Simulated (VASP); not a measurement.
# Fe in VASP: single point with PBEsol

Aim: the single point of Fe with PBEsol.

All numbers are computed with VASP 6.6.1; they aren't measurements. Logs are shortened: lines on timing, memory, paths and dates and some standing lists are left out, and cuts for length are marked.

### 1 The cell of the first run

The cell holds a slab with vacuum, 5 atoms: a = 2.415 Å, b = 2.415 Å, c = 23.886 Å, α = 90.00°, β = 90.00°, γ = 109.47°.

### 2 Single point, PBEsol, collinear spin, ferromagnetic start

Contents of INCAR:

```
SYSTEM = Fe
PREC     = Accurate       ! precision mode
ENCUT    = 520            ! plane-wave cutoff, eV
EDIFF    = 1E-6           ! SCF threshold, eV
ISMEAR   = -1             ! smearing method
SIGMA    = 0.1            ! smearing width, eV
LREAL    = .False.        ! projectors in reciprocal space
LASPH    = .True.         ! aspherical terms in the spheres
NELM     = 150            ! most SCF steps
ALGO     = Normal         ! electronic algorithm
ISIF     = 2              ! what is computed and relaxed
LWAVE    = .False.        ! write WAVECAR
LCHARG   = .False.        ! write CHGCAR
ISPIN    = 2              ! spin polarisation
MAGMOM   = 2.5 2.5 2.5 2.5 2.5 ! initial moments
LORBIT   = 11             ! projections on sites
LMAXMIX  = 4              ! l up to which the mixer works
LDIPOL   = .True.       
IDIPOL   = 3            
DIPOL    = 0.5 0.5 0.500
GGA      = PS             ! functional
NBANDS   = 32             ! bands
```

Contents of KPOINTS:

```
regular mesh
0
Gamma
  18 18 1
  0 0 0
```

Contents of POSCAR:

```
Fe
1.0
    2.4145914292      0.0000000000      0.0000000000
   -0.8048638097      2.2764986311      0.0000000000
    0.0000000000      0.0000000000     23.8860000000
Fe
5
Direct
    0.0000000000      0.0000000000      0.3357236197
    0.5000000000      0.5000000000      0.4176481027
    0.0000000000      0.0000000000      0.4999999638
    0.5000000000      0.5000000000      0.5823518891
    0.0000000000      0.0000000000      0.6642764247
```

Potentials or basis: VASP PAW PBE potentials, release 64 (Fe).

Command:

```bash
> cat potpaw_PBE.64/Fe/POTCAR > POTCAR
> mpirun -np 1 vasp_std > vasp.out
```

OUTCAR:

```text
SYSTEM = Fe
   PREC = Accurate
   ENCUT = 520
   EDIFF = 1E-6
   ISMEAR = -1
   LREAL = .False.
   LASPH = .True.
   NELM = 150
   ISIF = 2
   ISPIN = 2
   LORBIT = 11
   GGA = PS

 ion  position               nearest neighbor table
   1  0.000  0.000  0.336-   2 2.40   2 2.40   2 2.78   2 2.78
   2  0.500  0.500  0.418-   1 2.40   1 2.40   3 2.41   3 2.41   1 2.78   1 2.78   3 2.78   3 2.78

   3  0.000  0.000  0.500-   2 2.41   2 2.41   4 2.41   4 2.41   2 2.78   2 2.78   4 2.78   4 2.78

   4  0.500  0.500  0.582-   5 2.40   5 2.40   3 2.41   3 2.41   5 2.78   5 2.78   3 2.78   3 2.78

   5  0.000  0.000  0.664-   4 2.40   4 2.40   4 2.78   4 2.78

  LATTYP: Found a base centered orthorhombic cell.
 ALAT       =     2.7881300232
 B/A-ratio  =     1.4142135624
 C/A-ratio  =     8.5670323124

  Lattice vectors:

 A1 = (   2.4145914292,   0.0000000000,   0.0000000000)
 A2 = (  -0.8048638097,   2.2764986311,   0.0000000000)
 A3 = (   0.0000000000,   0.0000000000,  23.8860000000)

Analysis of symmetry for initial positions (statically):
=====================================================================
 Subroutine PRICEL returns:
 Original cell was already a primitive cell.

 Routine SETGRP: Setting up the symmetry group for a
 base centered orthorhombic supercell.

 Subroutine GETGRP returns: Found  8 space group operations
 (whereof  8 operations were pure point group operations)
 out of a pool of  8 trial point group operations.

The static configuration has the point symmetry D_2h.

Analysis of symmetry for dynamics (positions and initial velocities):
=====================================================================
 Subroutine PRICEL returns:
 Original cell was already a primitive cell.

 Routine SETGRP: Setting up the symmetry group for a
 base centered orthorhombic supercell.

 Subroutine GETGRP returns: Found  8 space group operations
 (whereof  8 operations were pure point group operations)
 out of a pool of  8 trial point group operations.

The dynamic configuration has the point symmetry D_2h.

Analysis of structural, dynamic, and magnetic symmetry:
=====================================================================
 Subroutine PRICEL returns:
 Original cell was already a primitive cell.

 Routine SETGRP: Setting up the symmetry group for a
 base centered orthorhombic supercell.

 Subroutine GETGRP returns: Found  8 space group operations
 (whereof  8 operations were pure point group operations)
 out of a pool of  8 trial point group operations.

The overall configuration has the point symmetry D_2h.

 Subroutine INISYM returns: Found  8 space group operations
 (whereof  8 operations are pure point group operations),
 and found     1 'primitive' translations

----------------------------------------------------------------------------------------

                                     Primitive cell

  volume of cell :     131.2969

  direct lattice vectors                    reciprocal lattice vectors
     2.414591429  0.000000000  0.000000000     0.414148741  0.146423692  0.000000000
    -0.804863810  2.276498631  0.000000000     0.000000000  0.439271075  0.000000000
     0.000000000  0.000000000 23.886000000     0.000000000  0.000000000  0.041865528

  length of vectors
     2.414591429  2.414591429 23.886000000     0.439271075  0.439271075  0.041865528

  position of ions in fractional coordinates (direct lattice)
     0.000000000  0.000000000  0.335723620
     0.500000000  0.500000000  0.417648103
     0.000000000  0.000000000  0.499999964
     0.500000000  0.500000000  0.582351889
     0.000000000  0.000000000  0.664276425

  ion indices of the primitive-cell ions
   primitive index   ion index
                 1           1
                 2           2
                 3           3
                 4           4
                 5           5

----------------------------------------------------------------------------------------

 KPOINTS: regular mesh
[... 22 lines left out ...]

 Following reciprocal coordinates:
            Coordinates               Weight
  0.000000  0.000000  0.000000      1.000000
  0.055556  0.000000  0.000000      4.000000
  0.111111  0.000000  0.000000      4.000000
  0.166667  0.000000  0.000000      4.000000
  0.222222  0.000000  0.000000      4.000000
  0.277778  0.000000  0.000000      4.000000
[... 16 lines left out ...]
 -0.277778  0.055556  0.000000      4.000000
 -0.222222  0.055556  0.000000      4.000000
 [... further k-points ...]
   k-points           NKPTS =     91   k-points in BZ     NKDIM =     91   number of bands    NBANDS=     32
   number of dos      NEDOS =    301   number of ions     NIONS =      5
   total plane-waves  NPLWV =  58320
   dimension x,y,z NGX =    18 NGY =   18 NGZ =  180
   dimension x,y,z NGXF=    36 NGYF=   36 NGZF=  360
   ions per type =               5
   NGX,Y,Z   is equivalent  to a cutoff of  12.39, 12.39, 12.53 a.u.
   NGXF,Y,Z  is equivalent  to a cutoff of  24.79, 24.79, 25.06 a.u.
 SYSTEM =  Fe
   PREC   = accura    normal or accurate (medium, high low for compatibility)
   ISTART =      0    job   : 0-new  1-cont  2-samecut
   ICHARG =      2    charge: 1-file 2-atom 10-const
   ISPIN  =      2    spin polarized calculation?
   LNONCOLLINEAR =      F non collinear calculations
   LSORBIT =      F    spin-orbit coupling
   LASPH  =      T    aspherical Exc in radial PAW
   ENCUT  =  520.0 eV  38.22 Ry    6.18 a.u.   4.49  4.49 44.41*2*pi/ulx,y,z
   NELM   =    150;   NELMIN=  2; NELMDL= -5     # of ELM steps
   EDIFF  = 0.1E-05   stopping-criterion for ELM
   LREAL  =      F    real-space projection
[... 7 lines left out ...]
   TEBEG  =    0.0;   TEEND  =   0.0 temperature during run
   PSTRESS=    0.0 pullay stress
   NELECT =      40.0000    total number of electrons
   NUPDOWN=      -1.0000    fix difference up-down
   EMIN   =  10.00;   EMAX   =-10.00  energy-range for DOS
   EFERMI =   0.00;   METHOD = LEGACY
   ISMEAR =    -1;   SIGMA  =   0.10  broadening in eV -4-tet -1-fermi 0-gaus
   EFERMI_NEDOS =   21; number of points for ismear=-14 and -15
   IALGO  =     38    algorithm
   IMIX   =      4    mixing-type and parameters
     AMIX     =   0.40;   BMIX     =  1.00
     AMIX_MAG =   1.60;   BMIX_MAG =  1.00
  volume/ion in A,a.u.               =      26.26       177.21
  Fermi-wavevector in a.u.,A,eV,Ry     =   1.101565  2.081655 16.509918  1.213445
  Thomas-Fermi vector in A             =   2.237994
   LORBIT       =     11    0 simple, 1 ext, 2 COOP (PROOUT), +10 PAW based schemes
   GGA     = PS    functional components
   LHFCALC =     F    Hartree Fock is set to
   AEXX    =    0.0000 exact exchange contribution
   IVDW    =     0    specifies the selected vdW correction
   LEPSILON=     F    determine dielectric tensor
   LRPA    =     F    only Hartree local field effects (RPA)
 spin polarized calculation
  energy-cutoff  :      520.00
  volume of cell :      131.30
 maximum number of plane-waves:      3615
 NGX is ok and might be reduce to    18
   NGX =  9   NGY =  9   NGZ = 89

 dipolmoment           0.000000      0.000000     -0.000000 electrons x Angstroem

 number of electron      40.0000005 magnetization      11.3086601

 dipolmoment           0.000000      0.000000      0.000000 electrons x Angstroem

 Free energy of the ion-electron system (eV)
  ---------------------------------------------------
  ext. energy  EPLUGINS =         0.00000000
  ---------------------------------------------------
  free energy    TOTEN  =       -42.69543146 eV

  energy without entropy =      -42.51097252  energy(sigma->0) =      -42.60320199

 E-fermi :  -0.2318     XC(G=0):  -6.4287

 val. band max:       -0.2318707704   @ k =   0.4444   0.2778   0.0000
 cond. band min:      -0.2305083633   @ k =   0.4444   0.2778   0.0000
 fundamental gap:      0.0013624071
 Fermi energy:        -0.2318272869

 spin component 1

 k-point     1 :       0.0000    0.0000    0.0000
  band No.  band energies     occupation
      1      -8.7719      1.00000
      2      -7.8347      1.00000
      3      -6.5260      1.00000
      4      -5.6270      1.00000
      5      -5.4714      1.00000
      6      -3.7794      1.00000
[... 829 lines left out ...]
     31       3.1555      0.00000
     32       5.6651      0.00000

 [... further k-points ...]

 spin component 2

 k-point     1 :       0.0000    0.0000    0.0000
  band No.  band energies     occupation
      1      -8.4848      1.00000
      2      -7.5023      1.00000
      3      -6.0711      1.00000
      4      -4.7636      1.00000
      5      -4.2667      1.00000
      6      -2.0958      1.00000
[... 829 lines left out ...]
     31       4.3380      0.00000
     32       5.7524      0.00000

 [... further k-points ...]

------------------------ aborting loop because EDIFF is reached ----------------------------------------

 vacuum level on the upper side and lower side of the slab       (xc-potential included)        -0.001        -0.001

  FORCE on cell =-STRESS in cart. coord.  units (eV):
  Direction    XX          YY          ZZ          XY          YZ          ZX
  --------------------------------------------------------------------------------------
  -------------------------------------------------------------------------------------
  Total       -1.2112431     -1.4600286      0.0314101     -0.3518358      0.0000000      0.0000000
  in kB      -14.7804424    -17.8162983      0.3832882     -4.2933486      0.0000000      0.0000000
  external PRESSURE =     -10.7378175 kB  Pullay stress =       0.0000000 kB

 VOLUME and BASIS-vectors are now :
 -----------------------------------------------------------------------------
  energy-cutoff  :      520.00
  volume of cell :      131.30
      direct lattice vectors                 reciprocal lattice vectors
     2.414591429  0.000000000  0.000000000     0.414148741  0.146423692  0.000000000
    -0.804863810  2.276498631  0.000000000     0.000000000  0.439271075  0.000000000
     0.000000000  0.000000000 23.886000000     0.000000000  0.000000000  0.041865528

 POSITION                                       TOTAL-FORCE (eV/Angst)
 -----------------------------------------------------------------------------------
      0.00000      0.00000      8.01909         0.000000     -0.000000     -0.001460
      0.80486      1.13825      9.97594        -0.000000      0.000000     -0.005003
      0.00000      0.00000     11.94300        -0.000000      0.000000      0.000000
      0.80486      1.13825     13.91006        -0.000000      0.000000      0.005003
      0.00000      0.00000     15.86691         0.000000      0.000000      0.001460
 -----------------------------------------------------------------------------------
    total drift:                               -0.000000      0.000000      0.000018

  FREE ENERGIE OF THE ION-ELECTRON SYSTEM (eV)
  ---------------------------------------------------
  free  energy   TOTEN  =       -42.6954314578 eV

  energy  without entropy=      -42.5109725198  energy(sigma->0) =      -42.60320199

 vacuum level on the upper side and lower side of the slab         4.722         4.722

 total charge

# of ion       s       p       d       tot
------------------------------------------
    1        0.497   0.436   6.247   7.180
    2        0.510   0.586   6.290   7.386
    3        0.511   0.587   6.282   7.380
    4        0.510   0.586   6.290   7.386
    5        0.497   0.436   6.247   7.180
--------------------------------------------------
tot          2.527   2.631  31.356  36.513

 magnetization (x)

# of ion       s       p       d       tot
------------------------------------------
    1       -0.004  -0.014   2.437   2.419
    2       -0.014  -0.048   2.190   2.129
    3       -0.012  -0.046   2.103   2.046
    4       -0.014  -0.048   2.190   2.129
    5       -0.004  -0.014   2.437   2.419
--------------------------------------------------
tot         -0.047  -0.170  11.359  11.141
```

Wall time 46 min (1 thread of Oxide Virtual Turin-like, shared host); peak memory 0.59 GiB.

What came out:

- Free energy: -42.6954 eV
- Largest force: 0.005 eV/Å
- Net moment: 11.31 μB per cell
- Site moments: Fe +2.42, +2.13, +2.05 (each value once) μB
- Valence electrons inside the program's atomic spheres: Fe 7.18, 7.39, 7.38 (each value once)

Forces on the atoms (eV/Å):
```
Fe   0.000  0.000 -0.001
Fe   0.000  0.000 -0.005
Fe   0.000  0.000  0.000
Fe   0.000  0.000  0.005
Fe   0.000  0.000  0.001
```

Caveat: the PAW data sets were made with another functional, which shifts forces and pressure a little.
